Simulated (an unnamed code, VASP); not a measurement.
# H2WO4: VASP beside the unnamed code

```
CELL_PARAMETERS angstrom
11.69000 0.00000 0.00000
0.00000 12.13000 0.00000
0.00000 0.00000 12.13000
ATOMIC_POSITIONS crystal
W 0.52921 0.45844 0.54152
O 0.61480 0.53774 0.62898
O 0.43609 0.37884 0.62113
O 0.61480 0.37098 0.46222
O 0.42772 0.56613 0.43383
H 0.38494 0.62898 0.46314
H 0.38494 0.53682 0.37098
```

Alike in both runs: task single point; functional PBE; k mesh 1 × 1 × 1; occupations gaussian, width 0.01 eV; non-collinear spin, spin-orbit coupling.

|  | VASP | unnamed code |
| --- | --- | --- |
| version | VASP 6.6.1 | unnamed code |
| potentials or method | VASP PAW PBE potentials, release 64 (W_sv, O, H) | plane waves, PAW |
| plane-wave cutoff (eV) | 520 | 420 |
| valence electrons in the cell | 40 | 40 |

```tsv
	VASP	unnamed code	unnamed code less VASP
rms of the force components (eV/Å)	0.106	0.204	+0.0978
```

Atom by atom the forces differ by 0.259 eV/Å (rms over components). One of these differences is far larger than is usual between the two programs; its cause wasn't traced. The unnamed code's warnings: structure snapped to symmetry, xc potential rough in thin density.

How long it took:

- unnamed code: 18 s of wall time on 2 threads of an Arm Neoverse V2, started by `dft run input.yaml --threads 2 --pin off --max-ram 5120MiB --backend cpu --events-out ev --progress --plain --runs-dir out`.

Each run was timed once on a shared host, so it is rough. A time includes anything else that the run computed. The unnamed code was a development build.
